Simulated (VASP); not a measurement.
NaTa4F, 6 atoms in the cell. Symmetry: F-43m, No. 216, cubic system. Conventional cell: a = 7.920 Å, b = 7.920 Å, c = 7.920 Å, α = 90.00°, β = 90.00°, γ = 90.00°. Na (site symmetry -43m) has 12 Ta at 3.28 Å and 4 F at 3.43 Å within 4.3 Å. Within 3.6 Å of Ta (site symmetry 3m) lie 6 Ta at 2.72 to 2.88 Å and 3 Na at 3.28 Å and 3 F at 3.29 Å. F (site symmetry -43m) has 12 Ta at 3.29 Å and 4 Na at 3.43 Å within 4.3 Å. The cell was generated, and may not be a known phase.

| Quantity | Value |
| --- | --- |
| Program | VASP 6.6.1 |
| Task | relaxation of cell and atoms |
| Functional | PBE |
| Potentials or basis | VASP PAW PBE potentials, release 64 (Na_pv, Ta_pv, F) |
| Cutoff | 600 eV |
| k mesh | 8 × 8 × 8 |
| Occupations | gaussian, width 0.1 eV |
| Spin | no spin polarisation |
| Dipole correction | no |
| Further INCAR settings | ALGO = Normal; EDIFF = 1e-07; IBRION = 2; EDIFFG = -0.01; NSW = 100; ISIF = 3 |

Potentials or basis: VASP PAW PBE potentials, release 64 (Na_pv, Ta_pv, F).

Launch:

```bash
$ cat potpaw_PBE.64/Na_pv/POTCAR potpaw_PBE.64/Ta_pv/POTCAR potpaw_PBE.64/F/POTCAR > POTCAR
$ mpirun -np 1 vasp_std > vasp.out
```

Hardware: 1 thread of Intel(R) Xeon(R) Platinum 8559C (Emerald Rapids) (shared host).

Q: How long does it take, and how much memory?

A: Wall time 7.6 min on 1 thread of Intel(R) Xeon(R) Platinum 8559C (Emerald Rapids), on a shared host, peak memory 0.42 GiB. Counts: scf iterations 36, k points 29, ion steps 3.
